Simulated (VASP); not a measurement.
Here is a VASP 6.6.1 calculation.

INCAR

```
SYSTEM = LiNbO3
PREC     = Accurate       ! precision mode
ENCUT    = 520            ! plane-wave cutoff, eV
EDIFF    = 1E-6           ! SCF threshold, eV
ISMEAR   = 0              ! smearing method
SIGMA    = 0.05           ! smearing width, eV
LREAL    = .FALSE.        ! projectors in reciprocal space
LASPH    = .TRUE.         ! aspherical terms in the spheres
NELM     = 80             ! most SCF steps
ALGO     = Normal         ! electronic algorithm
ISIF     = 2              ! what is computed and relaxed
LWAVE    = .FALSE.        ! write WAVECAR
LCHARG   = .FALSE.        ! write CHGCAR
NBANDS   = 45             ! bands
```

Contents of KPOINTS:

```
regular mesh
0
G
  6 6 6
  0 0 0
```

The input POSCAR:

```
LiNbO3
1.0
    2.5176579786      1.4023298377      4.5184286557
   -2.6064094296      1.5560518599      4.5184286557
    0.0887514509     -2.9583816974      4.5184286558
Li Nb O
2 2 6
Direct
    0.2500000000      0.2500000000      0.2500000000
    0.7500000000      0.7500000000      0.7500000000
    0.0000000000      0.0000000000      0.0000000000
    0.5000000000      0.5000000000      0.5000000000
    0.1254341576      0.3745658424      0.7500000000
    0.7500000000      0.1254341576      0.3745658424
    0.3745658424      0.7500000000      0.1254341576
    0.8745658424      0.6254341576      0.2500000000
    0.2500000000      0.8745658424      0.6254341576
    0.6254341576      0.2500000000      0.8745658424
```

Potentials or basis: VASP PAW LDA potentials, release 64 (Li_sv, Nb_sv, O).

Command:

```sh
$ cat potpaw_LDA.64/Li_sv/POTCAR potpaw_LDA.64/Nb_sv/POTCAR potpaw_LDA.64/O/POTCAR > POTCAR
$ mpirun -np 1 vasp_std > vasp.out
```

Q: What does it give for the band gap on the k mesh?

A: 2.54 eV (least direct gap 2.58 eV).

Q: Estimate the largest force.

A: 0.404 eV/Å.

Forces on the atoms (eV/Å):
```
Li  -0.025 -0.150  0.000
Li   0.025  0.150  0.000
Nb   0.000  0.000  0.000
Nb   0.000  0.000  0.000
O   -0.036 -0.332 -0.228
O   -0.084 -0.264  0.157
O    0.028 -0.211  0.076
O    0.036  0.332  0.228
O    0.084  0.264 -0.157
O   -0.028  0.211 -0.076
```

Caveat: the cell differs from its parent crystal (strain -0.0600 x Voigt [0, 0, 0, 0, 0, 1]). A k mesh can miss the band edges.

Cost: the LDA single point behind this (10 atoms in its input) took 5.1 min of wall time on one MPI rank of Intel Xeon 6975P-C (Granite Rapids). The host was shared with other jobs.
